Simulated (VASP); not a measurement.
# ScAl3N4 (Cm) in VASP: a series of runs

The runs below take ScAl3N4 through single point, with PBE.

Everything below comes from runs of VASP 6.6.1. Logs are shortened: lines on timing, memory, paths and dates and some standing lists are left out, and cuts for length are marked.

### 1 The cell of the first run

The structure is monoclinic, space group Cm (No. 8). Conventional cell: a = 11.563 Å, b = 3.205 Å, c = 5.596 Å, α = 90.00°, β = 118.94°, γ = 90.00°. Within 2.5 Å of Al (site symmetry m) lie 4 N at 1.91 to 1.97 Å. Within 2.5 Å of Al (site symmetry m) lie 4 N at 1.86 to 1.96 Å. Al (site symmetry m) has 4 N at 1.88 to 1.95 Å within 2.5 Å. N (site symmetry m) has 3 Al at 1.90 to 1.91 Å and 1 Sc at 2.06 Å within 2.5 Å. Within 2.6 Å of N (site symmetry m) lie 4 Al at 1.95 to 1.97 Å. N (site symmetry m) has 2 Al at 1.86 to 1.88 Å and 2 Sc at 2.01 Å within 2.5 Å. N (site symmetry m) has 3 Al at 1.92 Å and 1 Sc at 2.08 Å within 2.5 Å. Sc (site symmetry m) has 4 N at 2.01 to 2.08 Å within 2.7 Å.

### 2 Single point, PBE

Contents of INCAR:

```
PREC = Accurate ; ENCUT = 600
EDIFF = 1E-6 ; ISMEAR = -1
SIGMA = 0.02 ; LREAL = F
LASPH = T ; NELM = 120
ALGO = Normal ; ISIF = 2
LWAVE = F ; LCHARG = F
GGA = PE ; NBANDS = 30
GGA_COMPAT = F
```

Contents of KPOINTS:

```
regular mesh
0
Gamma
  8 8 6
```

Contents of POSCAR:

```
ScAl3N4
1.0
    5.7806530363     -1.6025682855     -0.1012606922
    5.7806530363      1.6025682855     -0.1012606922
   -2.6216551760      0.0000000000      4.9441780172
Al N Sc
3 4 1
Direct
   -0.0026481213     -0.0026481213      0.3262818176
    0.2517596921      0.2517596921      0.9151733480
    0.5050501748      0.5050501748      0.8420330668
    0.8091702517      0.8091702517      0.1224974321
    0.0578302020      0.0578302020      0.7209936224
    0.3199270739      0.3199270739      0.6748905223
    0.5517477140      0.5517477140      0.2211639755
    0.7571630129      0.7571630129      0.4269662154
```

Potentials or basis: VASP PAW PBE potentials, release 64 (Al, N, Sc_sv).

The run is started by

```bash
cat potpaw_PBE.64/Al/POTCAR potpaw_PBE.64/N/POTCAR potpaw_PBE.64/Sc_sv/POTCAR > POTCAR
mpirun -np 1 vasp_std > vasp.out
```

OUTCAR:

```text
PREC = Accurate
   ENCUT = 600
   EDIFF = 1E-6
   ISMEAR = -1
   LREAL = F
   LASPH = T
   NELM = 120
   ISIF = 2
   GGA = PE

 ion  position               nearest neighbor table
   1  0.997  0.997  0.326-   4 1.91   7 1.92   7 1.92   5 1.97   8 3.09   2 3.10   2 3.10   2 3.18
                             3 3.19   3 3.19   8 3.21   8 3.21   3 3.26   3 3.26
   2  0.252  0.252  0.915-   6 1.86   4 1.90   4 1.90   5 1.96   1 3.10   1 3.10   3 3.12   3 3.12
                             3 3.15   1 3.18   8 3.19   8 3.19   8 3.26   8 3.26
   3  0.505  0.505  0.842-   6 1.88   7 1.92   5 1.95   5 1.95   8 3.12   8 3.12   2 3.12   2 3.12
                             2 3.15   8 3.16   1 3.19   1 3.19   1 3.26   1 3.26
   4  0.809  0.809  0.122-   2 1.90   2 1.90   1 1.91   8 2.06
   5  0.058  0.058  0.721-   3 1.95   3 1.95   2 1.96   1 1.97
   6  0.320  0.320  0.675-   2 1.86   3 1.88   8 2.01   8 2.01
   7  0.552  0.552  0.221-   1 1.92   1 1.92   3 1.92   8 2.08
   8  0.757  0.757  0.427-   6 2.01   6 2.01   4 2.06   7 2.08   1 3.09   3 3.12   3 3.12   3 3.16
                             2 3.19   2 3.19   1 3.21   1 3.21   2 3.26   2 3.26

  LATTYP: Found a base centered monoclinic cell.
 ALAT       =    11.5630797375
 B/A-ratio  =     0.2771871027
 C/A-ratio  =     0.4839754097
 COS(beta)  =    -0.4838685875

  Lattice vectors:

 A1 = (   5.7806530363,  -1.6025682855,  -0.1012606922)
 A2 = (   5.7806530363,   1.6025682855,  -0.1012606922)
 A3 = (  -2.6216551760,   0.0000000000,   4.9441780172)

Analysis of symmetry for initial positions (statically):
=====================================================================
 Subroutine PRICEL returns:
 Original cell was already a primitive cell.

 Routine SETGRP: Setting up the symmetry group for a
 base centered monoclinic supercell.

 Subroutine GETGRP returns: Found  2 space group operations
 (whereof  2 operations were pure point group operations)
 out of a pool of  4 trial point group operations.

The static configuration has the point symmetry C_1h.

Analysis of symmetry for dynamics (positions and initial velocities):
=====================================================================
 Subroutine PRICEL returns:
 Original cell was already a primitive cell.

 Routine SETGRP: Setting up the symmetry group for a
 base centered monoclinic supercell.

 Subroutine GETGRP returns: Found  2 space group operations
 (whereof  2 operations were pure point group operations)
[... 118 lines left out ...]
   IBRION =     -1    ionic relax: 0-MD 1-quasi-New 2-CG
   NFREE  =      0    steps in history (QN), initial steepest desc. (CG)
   ISIF   =      2    stress and relaxation
   ISYM   =      2    0-nonsym 1-usesym 2-fastsym
   POTIM  = 0.5000    time-step for ionic-motion
   TEBEG  =    0.0;   TEEND  =   0.0 temperature during run
   PSTRESS=    0.0 pullay stress
   NELECT =      40.0000    total number of electrons
   NUPDOWN=      -1.0000    fix difference up-down
   EMIN   =  10.00;   EMAX   =-10.00  energy-range for DOS
   EFERMI =   0.00;   METHOD = LEGACY
   ISMEAR =    -1;   SIGMA  =   0.02  broadening in eV -4-tet -1-fermi 0-gaus
   EFERMI_NEDOS =   21; number of points for ismear=-14 and -15
   IALGO  =     38    algorithm
   IMIX   =      4    mixing-type and parameters
     AMIX     =   0.40;   BMIX     =  1.00
     AMIX_MAG =   1.60;   BMIX_MAG =  1.00
  volume/ion in A,a.u.               =      11.34        76.55
  Fermi-wavevector in a.u.,A,eV,Ry     =   1.245871  2.354356 21.118905  1.552196
  Thomas-Fermi vector in A             =   2.380074
   LORBIT       =      0    0 simple, 1 ext, 2 COOP (PROOUT), +10 PAW based schemes
   GGA     = PE    functional components
   LHFCALC =     F    Hartree Fock is set to
   AEXX    =    0.0000 exact exchange contribution
   IVDW    =     0    specifies the selected vdW correction
   LEPSILON=     F    determine dielectric tensor
   LRPA    =     F    only Hartree local field effects (RPA)
 non-spin polarized calculation
  energy-cutoff  :      600.00
  volume of cell :       90.75
 maximum number of plane-waves:      3064
   NGX = 23   NGY = 23   NGZ = 23

 number of electron      40.0000001 magnetization

 Free energy of the ion-electron system (eV)
  ---------------------------------------------------
  ext. energy  EPLUGINS =         0.00000000
  ---------------------------------------------------
  free energy    TOTEN  =       -61.91943663 eV

  energy without entropy =      -61.91943663  energy(sigma->0) =      -61.91943663

 E-fermi :   5.5543     XC(G=0): -10.8156

 val. band max:        5.0879821963   @ k =  -0.2500   0.2500   0.5000
 cond. band min:       8.7921441776   @ k =   0.0000   0.0000   0.0000
 fundamental gap:      3.7041619813
 Fermi energy:         5.5543373908

 k-point     1 :       0.0000    0.0000    0.0000
  band No.  band energies     occupation
      1     -41.5245      2.00000
      2     -20.3440      2.00000
      3     -20.3339      2.00000
      4     -20.1616      2.00000
      5      -9.3072      2.00000
      6      -7.4932      2.00000
[... 781 lines left out ...]
     29      13.9781      0.00000
     30      14.0599      0.00000

 [... further k-points ...]

------------------------ aborting loop because EDIFF is reached ----------------------------------------

  FORCE on cell =-STRESS in cart. coord.  units (eV):
  Direction    XX          YY          ZZ          XY          YZ          ZX
  --------------------------------------------------------------------------------------
  -------------------------------------------------------------------------------------
  Total        2.0274462      2.0557120      2.0317315      0.0000000      0.0000000     -0.0659450
  in kB       35.7927584     36.2917668     35.8684111      0.0000000      0.0000000     -1.1641997
  external PRESSURE =      35.9843121 kB  Pullay stress =       0.0000000 kB

 VOLUME and BASIS-vectors are now :
 -----------------------------------------------------------------------------
  energy-cutoff  :      600.00
  volume of cell :       90.75
      direct lattice vectors                 reciprocal lattice vectors
     5.780653036 -1.602568286 -0.101260692     0.087306363 -0.311999186  0.046294283
     5.780653036  1.602568286 -0.101260692     0.087306363  0.311999186  0.046294283
    -2.621655176  0.000000000  4.944178017     0.003576207  0.000000000  0.204154377

 POSITION                                       TOTAL-FORCE (eV/Angst)
 -----------------------------------------------------------------------------------
     10.67529      0.00000      1.41121         0.024943      0.000000      0.048506
      0.51140      0.00000      4.47379        -0.058843      0.000000      0.020776
      3.63152      0.00000      4.06088         0.095658      0.000000      0.022074
      9.03392      0.00000      0.44177        -0.041479      0.000000      0.003002
     -1.22160      0.00000      3.55301         0.007927      0.000000     -0.017762
      1.92944      0.00000      3.27199        -0.009901      0.000000     -0.030018
      5.79911      0.00000      0.98173         0.001307      0.000000      0.013145
      7.63444      0.00000      1.95766        -0.019612      0.000000     -0.059722
 -----------------------------------------------------------------------------------
    total drift:                                0.000054     -0.000000      0.000627

  FREE ENERGIE OF THE ION-ELECTRON SYSTEM (eV)
  ---------------------------------------------------
  free  energy   TOTEN  =       -61.9194366321 eV

  energy  without entropy=      -61.9194366321  energy(sigma->0) =      -61.91943663
```

Wall time 13 min (1 thread of Oxide Virtual Turin-like, shared host); peak memory 0.51 GiB.

What came out:

```
Free energy            : -61.9194 eV
Pressure               : 3.6 GPa
Largest force          : 0.098 eV/Å
Band gap on the k mesh : 3.70 eV (least direct gap 3.84 eV)
```

Forces in eV/Å, atoms in the order of the input:
```
Al   0.025  0.000  0.049
Al  -0.059  0.000  0.021
Al   0.096  0.000  0.022
N   -0.041  0.000  0.003
N    0.008  0.000 -0.018
N   -0.010  0.000 -0.030
N    0.001  0.000  0.013
Sc  -0.020  0.000 -0.060
```

Caveat: the cell stands under pressure.

### 3 Single point, PBE

This run uses another cell than the first one, of 11.57 Å³/atom.

Contents of INCAR:

```
SYSTEM = ScAl3N4
ALGO = Normal
EDIFF = 1E-6
ENCUT = 600
GGA = PE
GGA_COMPAT = .False.
ISIF = 2
ISMEAR = -1
LASPH = .True.
LCHARG = .False.
LREAL = .False.
LWAVE = .False.
NBANDS = 30
NELM = 120
PREC = Accurate
SIGMA = 0.02
```

Contents of KPOINTS:

```
k-points
0
Gamma
  8 8 6
  0 0 0
```

Contents of POSCAR:

```
ScAl3N4
1.0
    5.8229976997     -1.6129873439     -0.0974476139
    5.8229976997      1.6129873439     -0.0974476139
   -2.6370913999      0.0000000000      4.9731044760
Al N Sc
3 4 1
Direct
   -0.0026022768     -0.0026022768      0.3267145946
    0.2520405600      0.2520405600      0.9155468223
    0.5050220873      0.5050220873      0.8416345298
    0.8092543573      0.8092543573      0.1236478600
    0.0583344452      0.0583344452      0.7215747671
    0.3196344010      0.3196344010      0.6733639016
    0.5518538554      0.5518538554      0.2212452668
    0.7564625706      0.7564625706      0.4262722579
```

Potentials or basis: VASP PAW PBE potentials, release 64 (Al, N, Sc_sv).

The run is started by

```bash
cat potpaw_PBE.64/Al/POTCAR potpaw_PBE.64/N/POTCAR potpaw_PBE.64/Sc_sv/POTCAR > POTCAR
mpirun -np 1 vasp_std > vasp.out
```

It took 13 min on 1 thread of Oxide Virtual Turin-like, shared host; peak memory 0.53 GiB.

It converged, with:

```yaml
Free_energy: -61.9419 eV
Pressure: 0.0 GPa
Largest_force: 0.087 eV/Å
Band_gap_on_the_k_mesh: 3.59 eV (least direct gap 3.71 eV)
```

Forces on the atoms (eV/Å):
```
Al  -0.002  0.000 -0.003
Al   0.000  0.000  0.000
Al  -0.002  0.000 -0.002
N    0.044  0.000 -0.046
N    0.005  0.000  0.003
N    0.008  0.000  0.087
N   -0.054  0.000 -0.026
Sc   0.001  0.000 -0.014
```

Levels at points of the mesh, in eV from the valence-band top:
```csv
k point,band 16,band 17,band 18,band 19,band 20,band 21,band 22,band 23,band 24,band 25
"(0.00, 0.00, 0.00)",-0.61,-0.58,-0.46,-0.37,-0.12,3.59,4.48,4.85,5.05,5.50
"(0.50, 0.00, 0.00)",-1.75,-1.27,-0.87,-0.35,-0.20,4.38,4.69,5.06,5.93,6.05
"(0.50, 0.50, 0.00)",-0.90,-0.76,-0.66,-0.43,-0.34,4.39,4.65,5.45,5.54,6.39
"(0.00, 0.00, 0.50)",-1.01,-0.98,-0.87,-0.12,-0.02,4.70,5.14,5.55,5.72,6.12
"(0.50, 0.00, 0.50)",-1.52,-1.42,-0.90,-0.24,-0.01,4.24,4.45,4.93,5.22,6.13
"(0.50, 0.50, 0.50)",-1.01,-0.70,-0.63,-0.33,-0.24,4.56,5.41,5.61,5.73,6.35
```
